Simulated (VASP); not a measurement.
Input of a VASP 6.6.1 run:

File INCAR:

```
ALGO = Normal
EDIFF = 1E-6
ENCUT = 600
GGA_COMPAT = F
ISIF = 2
ISMEAR = 0
LASPH = T
LCHARG = F
LREAL = F
LWAVE = F
NBANDS = 24
NELM = 120
PREC = Accurate
SIGMA = 0.01
```

Contents of KPOINTS:

```
k-points
0
Gamma
  4 4 2
```

Contents of POSCAR:

```
Sr2TeO
1.0
    4.3563053256      0.0000000000      0.0000000000
    0.0000000000      4.3563053256      0.0000000000
    0.0000000000      0.0000000000      6.1723915144
O Sr Te
1 2 1
Direct
    0.0000000000      0.0000000000      0.0000000000
    0.0000000000      0.0000000000      0.5000000000
    0.5000000000      0.5000000000      0.0000000000
    0.5000000000      0.5000000000      0.5000000000
```

Potentials or basis: VASP PAW LDA potentials, release 64 (O, Sr_sv, Te).

Run with:

```console
$ cat potpaw_LDA.64/O/POTCAR potpaw_LDA.64/Sr_sv/POTCAR potpaw_LDA.64/Te/POTCAR > POTCAR
$ mpirun -np 1 vasp_std > vasp.out
```

**Question.** Predict the band gap on the k mesh.

**Answer.** 1.44 eV.

**Question.** Predict the pressure.

**Answer.** -2.7 GPa.

Stress tensor (GPa, compression positive):
```
-2.95  0.00  0.00
 0.00 -2.95  0.00
 0.00  0.00 -2.25
```

Caveat: the k points lie up to 0.51 Å⁻¹ apart; spin-orbit coupling is left out, which moves the levels of the heavy elements. A k mesh can miss the band edges.

Cost: the LDA single point behind this (4 atoms in its input) needed 28 s (wall time) on one MPI rank of Intel Xeon 8481C. The host was shared with other jobs.
